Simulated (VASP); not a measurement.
# Si62Sb (a cell with a defect) in VASP: further runs

Runs on Si62Sb (a cell with a defect). Level: PBE+D3(BJ). Tasks: relaxation of the atoms.

Everything below comes from runs of VASP 6.6.1. Logs are shortened: lines on timing, memory, paths and dates and some standing lists are left out, and cuts for length are marked.

### Step 1. The cell of the first run

The cell holds a defect, 63 atoms: a = 10.860 Å, b = 10.860 Å, c = 10.860 Å, α = 90.00°, β = 90.00°, γ = 90.00°.

### Step 2. Relaxation of the atoms, PBE+D3(BJ)

Contents of INCAR:

```
SYSTEM = Si62Sb
PREC = Accurate
ENCUT = 520
EDIFF = 1E-6
ISMEAR = 0
SIGMA = 0.02
LREAL = Auto
LASPH = .True.
NELM = 80
ALGO = Normal
ISIF = 2
LWAVE = .False.
LCHARG = .False.
GGA = PE
IVDW = 12
IBRION = 2
NSW = 80
EDIFFG = -0.03
NELECT = 254.0
LUSENCCL = .False.
```

Contents of KPOINTS:

```
Automatic mesh
0
Gamma
  1 1 1
  0 0 0
```

Contents of POSCAR:

```
Si62Sb
1.0
   10.8600000000      0.0000000000      0.0000000000
    0.0000000000     10.8600000000      0.0000000000
    0.0000000000      0.0000000000     10.8600000000
Si Sb
62 1
Direct
    0.4973310000      0.0012151000      0.0016946000
    0.6253486000      0.1234854000      0.1277199000
    0.7471910000      0.2575564000      0.0005544000
    0.8759389000      0.3740390000      0.1240085000
    0.7488013000      0.0030118000      0.2451542000
    0.8777929000      0.1274757000      0.3732644000
    0.0018100000      0.0028433000      0.0005489000
    0.3766574000      0.3763260000      0.1271312000
    0.4993352000      0.4979690000     -0.0058212000
    0.6269298000      0.6238020000      0.1271634000
    0.7525542000      0.7501683000      0.0046199000
    0.8742503000      0.8762360000      0.1249455000
    0.2517053000      0.0010980000      0.2534249000
    0.3777663000      0.1229731000      0.3741445000
    0.4957901000      0.2532351000      0.2483970000
    0.6236219000      0.3754988000      0.3768446000
    0.7482833000      0.5055647000      0.2516609000
    0.8716019000      0.6244492000      0.3797942000
    0.5019000000     -0.0009330000      0.4983230000
    0.6197263000      0.1209653000      0.6274578000
    0.7467441000      0.2533653000      0.4975192000
    0.8738352000      0.3759174000      0.6277006000
    0.7510975000     -0.0001781000      0.7531492000
    0.8703692000      0.1265155000      0.8747627000
   -0.0001754000      0.5006533000     -0.0014329000
    0.1265591000      0.6273029000      0.1242886000
    0.2506730000      0.7510997000      0.0014944000
    0.3696762000      0.8781379000      0.1219037000
   -0.0007205000      0.2488501000      0.2475288000
    0.1230788000      0.3748584000      0.3764788000
    0.2527915000      0.5030999000      0.2490592000
    0.3753456000      0.6230002000      0.3763523000
    0.5050697000      0.7472590000      0.2489396000
    0.6284921000      0.8857724000      0.3795632000
    0.0050351000     -0.0002772000      0.4957726000
    0.1250988000      0.1246944000      0.6246803000
    0.2501282000      0.2483628000      0.4974480000
    0.3741605000      0.3724741000      0.6287800000
    0.5013370000      0.5008545000      0.5004968000
    0.6206231000      0.6226691000      0.6264343000
    0.7480387000      0.7518850000      0.4954679000
    0.8708485000      0.8734188000      0.6268396000
    0.2447145000      0.0039149000      0.7512728000
    0.3739871000      0.1238769000      0.8727888000
    0.5005193000      0.2464020000      0.7489970000
    0.6247994000      0.3712215000      0.8755661000
    0.7551057000      0.5031641000      0.7523768000
    0.8771401000      0.6166963000      0.8792662000
    0.0021347000      0.7514257000      0.2469758000
    0.1259831000      0.8780779000      0.3731248000
   -0.0017329000      0.4985367000      0.4983490000
    0.1279529000      0.6273897000      0.6270414000
    0.2530905000      0.7498767000      0.5007609000
    0.3729664000      0.8717584000      0.6200625000
   -0.0005245000      0.2508212000      0.7465404000
    0.1240069000      0.3723150000      0.8753468000
    0.2511131000      0.5001191000      0.7484020000
    0.3771030000      0.6245761000      0.8764991000
    0.4955507000      0.7473202000      0.7477067000
    0.6193752000      0.8777292000      0.8765293000
   -0.0019879000      0.7515442000      0.7455804000
    0.1309726000      0.8815151000      0.8744605000
    0.1240208000      0.1285407000      0.1258624000
```

Potentials or basis: VASP PAW PBE potentials, release 64 (Si, Sb).

Launch:

```console
$ cat potpaw_PBE.64/Si/POTCAR potpaw_PBE.64/Sb/POTCAR > POTCAR
$ mpirun -np 1 vasp_gam > vasp.out
```

OUTCAR:

```text
SYSTEM = Si62Sb
   PREC = Accurate
   ENCUT = 520
   EDIFF = 1E-6
   ISMEAR = 0
   LREAL = Auto
   LASPH = .True.
   NELM = 80
   ISIF = 2
   GGA = PE
   IVDW = 12
   IBRION = 2
   NSW = 80
   EDIFFG = -0.03
   NELECT = 254.0
 IVDW          = 12

 ion  position               nearest neighbor table
   1  0.497  0.001  0.002-  60 2.32  28 2.33  44 2.35   2 2.36
   2  0.625  0.123  0.128-   5 2.27   1 2.36  15 2.38   3 2.40
   3  0.747  0.258  0.001-  46 2.27   4 2.31  24 2.38   2 2.40
   4  0.876  0.374  0.124-   3 2.31  29 2.33  25 2.36  17 2.43
   5  0.749  0.003  0.245-   2 2.27  12 2.34  34 2.34   6 2.39
   6  0.878  0.127  0.373-  29 2.31  35 2.37  21 2.39   5 2.39
   7  0.002  0.003  0.001-  63 2.34  62 2.36  12 2.37  24 2.39
   8  0.377  0.376  0.127-  15 2.28  31 2.34   9 2.37
   9  0.499  0.498  0.994-  58 2.30  46 2.33   8 2.37  10 2.42
  10  0.627  0.624  0.127-  17 2.28  33 2.30  11 2.35   9 2.42
  11  0.753  0.750  0.005-  12 2.31  10 2.35  48 2.41  60 2.44
  12  0.874  0.876  0.125-  11 2.31   5 2.34  49 2.35   7 2.37
  13  0.252  0.001  0.253-  50 2.31  14 2.31  28 2.34  63 2.40
  14  0.378  0.123  0.374-  13 2.31  19 2.33  15 2.35  37 2.36
[... 35 lines left out ...]
  50  0.126  0.878  0.373-  35 2.29  13 2.31  49 2.36  53 2.40
  51  0.998  0.499  0.498-  30 2.32  18 2.33  22 2.36  52 2.43
  52  0.128  0.627  0.627-  57 2.33  61 2.34  53 2.34  51 2.43
  53  0.253  0.750  0.501-  54 2.26  32 2.34  52 2.34  50 2.40
  54  0.373  0.872  0.620-  53 2.26  59 2.35  19 2.37  43 2.46
  55  0.999  0.251  0.747-  22 2.32  36 2.34  56 2.35  24 2.39
  56  0.124  0.372  0.875-  55 2.35  25 2.36  57 2.39
  57  0.251  0.500  0.748-  38 2.32  52 2.33  58 2.37  56 2.39
  58  0.377  0.625  0.876-   9 2.30  59 2.32  27 2.37  57 2.37
  59  0.496  0.747  0.748-  58 2.32  40 2.33  54 2.35  60 2.40
  60  0.619  0.878  0.877-   1 2.32  23 2.37  59 2.40  11 2.44
  61  0.998  0.752  0.746-  42 2.31  52 2.34  48 2.44  62 2.46
  62  0.131  0.882  0.874-  43 2.25   7 2.36  27 2.37  61 2.46
  63  0.124  0.129  0.126-  29 2.30   7 2.34  13 2.40

  LATTYP: Found a simple cubic cell.
 ALAT       =    10.8600000000

  Lattice vectors:

 A1 = (  10.8600000000,   0.0000000000,   0.0000000000)
 A2 = (   0.0000000000,  10.8600000000,   0.0000000000)
 A3 = (   0.0000000000,   0.0000000000,  10.8600000000)

Analysis of symmetry for initial positions (statically):
=====================================================================
 Subroutine PRICEL returns:
 Original cell was already a primitive cell.

 Routine SETGRP: Setting up the symmetry group for a
 simple cubic supercell.

 Subroutine GETGRP returns: Found  1 space group operations
 (whereof  1 operations were pure point group operations)
 out of a pool of 48 trial point group operations.

The static configuration has the point symmetry C_1 .

Analysis of symmetry for dynamics (positions and initial velocities):
=====================================================================
 Subroutine PRICEL returns:
 Original cell was already a primitive cell.

 Routine SETGRP: Setting up the symmetry group for a
 simple cubic supercell.

 Subroutine GETGRP returns: Found  1 space group operations
 (whereof  1 operations were pure point group operations)
 out of a pool of 48 trial point group operations.

The dynamic configuration has the point symmetry C_1 .

 Subroutine INISYM returns: Found  1 space group operations
 (whereof  1 operations are pure point group operations),
 and found     1 'primitive' translations

----------------------------------------------------------------------------------------

                                     Primitive cell

  volume of cell :    1280.8241

  direct lattice vectors                    reciprocal lattice vectors
    10.860000000  0.000000000  0.000000000     0.092081031  0.000000000  0.000000000
     0.000000000 10.860000000  0.000000000     0.000000000  0.092081031  0.000000000
     0.000000000  0.000000000 10.860000000     0.000000000  0.000000000  0.092081031

  length of vectors
[... 49 lines left out ...]
   NELM   =     80;   NELMIN=  2; NELMDL= -5     # of ELM steps
   EDIFF  = 0.1E-05   stopping-criterion for ELM
   LREAL  =      T    real-space projection
   EDIFFG = -.3E-01   stopping-criterion for IOM
   NSW    =     80    number of steps for IOM
   IBRION =      2    ionic relax: 0-MD 1-quasi-New 2-CG
   NFREE  =      1    steps in history (QN), initial steepest desc. (CG)
   ISIF   =      2    stress and relaxation
   ISYM   =      2    0-nonsym 1-usesym 2-fastsym
   POTIM  = 0.5000    time-step for ionic-motion
   TEBEG  =    0.0;   TEEND  =   0.0 temperature during run
   PSTRESS=    0.0 pullay stress
   NELECT =     254.0000    total number of electrons
   NUPDOWN=      -1.0000    fix difference up-down
   EMIN   =  10.00;   EMAX   =-10.00  energy-range for DOS
   EFERMI =   0.00;   METHOD = LEGACY
   ISMEAR =     0;   SIGMA  =   0.02  broadening in eV -4-tet -1-fermi 0-gaus
   EFERMI_NEDOS =   21; number of points for ismear=-14 and -15
   IALGO  =     38    algorithm
   IMIX   =      4    mixing-type and parameters
     AMIX     =   0.40;   BMIX     =  1.00
     AMIX_MAG =   1.60;   BMIX_MAG =  1.00
  volume/ion in A,a.u.               =      20.33       137.20
  Fermi-wavevector in a.u.,A,eV,Ry     =   0.954677  1.804077 12.400449  0.911407
  Thomas-Fermi vector in A             =   2.083445
   LORBIT       =      0    0 simple, 1 ext, 2 COOP (PROOUT), +10 PAW based schemes
   GGA     = PE    functional components
   LHFCALC =     F    Hartree Fock is set to
   AEXX    =    0.0000 exact exchange contribution
   IVDW    =    12    specifies the selected vdW correction
   LEPSILON=     F    determine dielectric tensor
   LRPA    =     F    only Hartree local field effects (RPA)
 conjugate gradient relaxation of ions
 non-spin polarized calculation
 Gauss-broadening in eV      SIGMA  =   0.02
  energy-cutoff  :      520.00
  volume of cell :     1280.82
 maximum number of plane-waves:     17229
 NGX is ok and might be reduce to    84

--------------------------------------- Ionic step        1  -------------------------------------------

 number of electron     254.0000000 magnetization

 Free energy of the ion-electron system (eV)
  ---------------------------------------------------
  ext. energy  EPLUGINS =         0.00000000
  ---------------------------------------------------
  free energy    TOTEN  =      -321.88446529 eV

  energy without entropy =     -321.86277229  energy(sigma->0) =     -321.87361879

------------------------ aborting loop because EDIFF is reached ----------------------------------------

 Edisp (eV)  -20.16792

 E6    (eV) :   -11.7814
[... 294 lines left out ...]
  FREE ENERGIE OF THE ION-ELECTRON SYSTEM (eV)
  ---------------------------------------------------
  free  energy   TOTEN  =      -344.1973566134 eV

  energy  without entropy=     -344.1766722613  energy(sigma->0) =     -344.18701444

[... ionic steps 4 to 17 ...]

--------------------------------------- Ionic step       18  -------------------------------------------

 number of electron     253.9999988 magnetization

------------------------ aborting loop because EDIFF is reached ----------------------------------------
[... 201 lines left out ...]
--------------------------------------- Ionic step       20  -------------------------------------------

 number of electron     253.9999990 magnetization

 Free energy of the ion-electron system (eV)
  ---------------------------------------------------
  ext. energy  EPLUGINS =         0.00000000
  ---------------------------------------------------
  free energy    TOTEN  =      -324.46108689 eV

  energy without entropy =     -324.43978048  energy(sigma->0) =     -324.45043369

 E-fermi :   6.4076     XC(G=0):  -9.3894

 val. band max:        6.4027729817   @ k =   0.0000   0.0000   0.0000
 cond. band min:       6.4123651990   @ k =   0.0000   0.0000   0.0000
 fundamental gap:      0.0095922173
 Fermi energy:         6.4075690892

 k-point     1 :       0.0000    0.0000    0.0000
  band No.  band energies     occupation
      1      -6.1614      2.00000
      2      -5.1308      2.00000
      3      -5.1056      2.00000
      4      -5.1035      2.00000
      5      -5.0857      2.00000
      6      -5.0839      2.00000
[... 131 lines left out ...]
    138       7.0078      0.00000
    139       7.0126      0.00000
 [bands above 139 left out]

------------------------ aborting loop because EDIFF is reached ----------------------------------------

 Edisp (eV)  -20.12686

 E6    (eV) :   -11.7574
[... 88 lines left out ...]
  FREE ENERGIE OF THE ION-ELECTRON SYSTEM (eV)
  ---------------------------------------------------
  free  energy   TOTEN  =      -344.5879502181 eV

  energy  without entropy=     -344.5666438008  energy(sigma->0) =     -344.57729701

 reached required accuracy - stopping structural energy minimisation
```

It took 16 min on 1 × NVIDIA H100 80GB with 1 thread of AMD EPYC 7R13 (Zen 3), shared host; peak memory 1.8 GiB.

What came out:

```yaml
Free_energy: -344.5880 eV
Energy_gained_by_relaxing: 40.2 meV/atom
Ionic_steps: 20
Largest_force_after_relaxing: 0.028 eV/Å
Dispersion_energy_per_atom: -0.319 eV
```

Forces on the atoms (eV/Å):
```
Si  -0.001  0.001  0.004
Si   0.002  0.006 -0.006
Si   0.007 -0.003 -0.004
Si  -0.001 -0.001  0.000
Si  -0.003  0.004  0.007
Si   0.003  0.005 -0.003
Si   0.000 -0.012  0.009
Si   0.015  0.002  0.016
Si  -0.002 -0.005 -0.019
Si   0.000  0.000 -0.005
Si   0.002 -0.005 -0.013
Si   0.002  0.000 -0.006
Si  -0.008  0.002 -0.007
Si  -0.006 -0.006  0.001
Si   0.007 -0.010  0.006
Si   0.004  0.002  0.006
Si  -0.002  0.006  0.002
Si   0.008  0.003 -0.007
Si   0.002 -0.008  0.005
Si  -0.010  0.011  0.004
Si   0.000  0.001  0.003
Si  -0.007  0.014  0.011
Si  -0.007  0.007 -0.003
Si   0.005 -0.007  0.014
Si  -0.019  0.005  0.010
Si   0.001  0.000 -0.005
Si  -0.012  0.004 -0.008
Si  -0.005  0.003  0.012
Si   0.009  0.005 -0.002
Si  -0.002 -0.002  0.001
Si  -0.004  0.009  0.006
Si   0.009  0.004 -0.001
Si   0.001 -0.004  0.000
Si   0.004 -0.012 -0.005
Si  -0.011  0.007 -0.006
Si  -0.005 -0.015 -0.005
Si  -0.007  0.002 -0.001
Si   0.001 -0.004 -0.013
Si   0.010  0.002  0.008
Si   0.000 -0.006  0.010
Si  -0.008 -0.005  0.014
Si  -0.002 -0.008  0.007
Si   0.003 -0.016 -0.014
Si   0.006 -0.024 -0.014
Si  -0.001  0.008  0.008
Si   0.001  0.017 -0.007
Si  -0.003  0.006 -0.001
Si  -0.003 -0.009 -0.012
Si  -0.005  0.007 -0.003
Si   0.010  0.005 -0.006
Si  -0.005  0.008  0.000
Si   0.005 -0.004  0.006
Si   0.015 -0.003  0.001
Si   0.006 -0.002  0.001
Si  -0.006 -0.008  0.009
Si  -0.014  0.015 -0.014
Si   0.005 -0.003  0.004
Si  -0.001  0.000 -0.001
Si   0.003  0.009 -0.005
Si   0.003  0.000 -0.005
Si   0.011 -0.007  0.003
Si  -0.010 -0.004  0.011
Sb   0.010  0.016  0.002
```

Step by step:
| step | energy change (eV) | largest force (eV/Å) | pressure (GPa) |
| --- | --- | --- | --- |
| 1 | 0.0000 | 3.5745 | 2.22 |
| 2 | -2.1421 | 1.4185 | 1.55 |
| 3 | -2.1450 | 1.3698 | 1.54 |
| 4 | -2.3584 | 0.7493 | 1.44 |
| 5 | -2.3870 | 0.5325 | 1.41 |
| 6 | -2.4455 | 0.3604 | 1.36 |
| 7 | -2.4584 | 0.2367 | 1.33 |
| 8 | -2.4916 | 0.1666 | 1.31 |
| 9 | -2.5020 | 0.1630 | 1.28 |
| 10 | -2.5182 | 0.0677 | 1.26 |
| 11 | -2.5193 | 0.0902 | 1.25 |
| 12 | -2.5254 | 0.0413 | 1.24 |
| 13 | -2.5256 | 0.0526 | 1.24 |
| 14 | -2.5283 | 0.0374 | 1.24 |
| 15 | -2.5286 | 0.0471 | 1.24 |
| 16 | -2.5310 | 0.0423 | 1.24 |
| 17 | -2.5315 | 0.0480 | 1.23 |
| 18 | -2.5335 | 0.0437 | 1.24 |
| 19 | -2.5338 | 0.0422 | 1.24 |
| 20 | -2.5356 | 0.0285 | 1.24 |

Final structure:
```
CELL_PARAMETERS angstrom
10.86000 0.00000 0.00000
0.00000 10.86000 0.00000
0.00000 0.00000 10.86000
ATOMIC_POSITIONS crystal
Si 0.49664 0.00282 0.00177
Si 0.62426 0.12561 0.12499
Si 0.74865 0.25008 0.00047
Si 0.87326 0.37538 0.12558
Si 0.74782 0.99980 0.25058
Si 0.87398 0.12332 0.37528
Si 0.99682 0.99786 0.99564
Si 0.37406 0.37557 0.12092
Si 0.50049 0.50127 0.00086
Si 0.62735 0.62756 0.12334
Si 0.75129 0.75224 0.99994
Si 0.87539 0.87640 0.12656
Si 0.25347 0.99558 0.25521
Si 0.37461 0.12471 0.37681
Si 0.49639 0.24868 0.24831
Si 0.62211 0.37466 0.37346
Si 0.74737 0.50021 0.25001
Si 0.87384 0.62405 0.37538
Si 0.50054 0.00154 0.50220
Si 0.62704 0.12761 0.62348
Si 0.75064 0.25176 0.49862
Si 0.87591 0.37590 0.62584
Si 0.74713 0.00027 0.75024
Si 0.87249 0.12486 0.87465
Si 0.00230 0.49721 0.00151
Si 0.12520 0.62471 0.12487
Si 0.24950 0.74935 0.00048
Si 0.37476 0.87375 0.12570
Si 0.99547 0.25359 0.25420
Si 0.12387 0.37513 0.37665
Si 0.24808 0.49764 0.24908
Si 0.37389 0.62352 0.37410
Si 0.49970 0.74776 0.24978
Si 0.62308 0.87483 0.37534
Si 0.99962 0.00014 0.50138
Si 0.12493 0.12554 0.62519
Si 0.24964 0.25023 0.50111
Si 0.37473 0.37568 0.62575
Si 0.49953 0.50047 0.50053
Si 0.62587 0.62636 0.62429
Si 0.74993 0.75086 0.49968
Si 0.87426 0.87526 0.62598
Si 0.24750 0.00197 0.75321
Si 0.37336 0.12915 0.87539
Si 0.49950 0.24989 0.75020
Si 0.62387 0.37508 0.87552
Si 0.74918 0.49988 0.75098
Si 0.87598 0.62357 0.87582
Si 0.99891 0.74820 0.25007
Si 0.12240 0.87407 0.37548
Si 0.00071 0.50140 0.50195
Si 0.12725 0.62693 0.62396
Si 0.25068 0.75147 0.49954
Si 0.37466 0.87733 0.62669
Si 0.00012 0.24828 0.75167
Si 0.12761 0.37270 0.87528
Si 0.24912 0.49967 0.75119
Si 0.37441 0.62457 0.87560
Si 0.49880 0.74948 0.75051
Si 0.62228 0.87640 0.87550
Si 0.99953 0.74786 0.74974
Si 0.12385 0.87332 0.87483
Sb 0.15312 0.15251 0.09888
```

Levels at points of the mesh, in eV from the Fermi level:
| k point | band 124 | band 125 | band 126 | band 127 | band 128 | band 129 | band 130 | band 131 |
| --- | --- | --- | --- | --- | --- | --- | --- | --- |
| (0.00, 0.00, 0.00) | -0.94 | -0.94 | -0.28 | 0.00 | 0.00 | 0.08 | 0.08 | 0.11 |

Caveat: the k points lie up to 0.58 Å⁻¹ apart; the cell carries a net charge on a neutralising background, which shifts energy and pressure; the cell is charged against a uniform background, so pressure and absolute levels hang on convention; spin-orbit coupling is left out, which moves the levels of the heavy elements.

(Continued in part 2 of 2.)
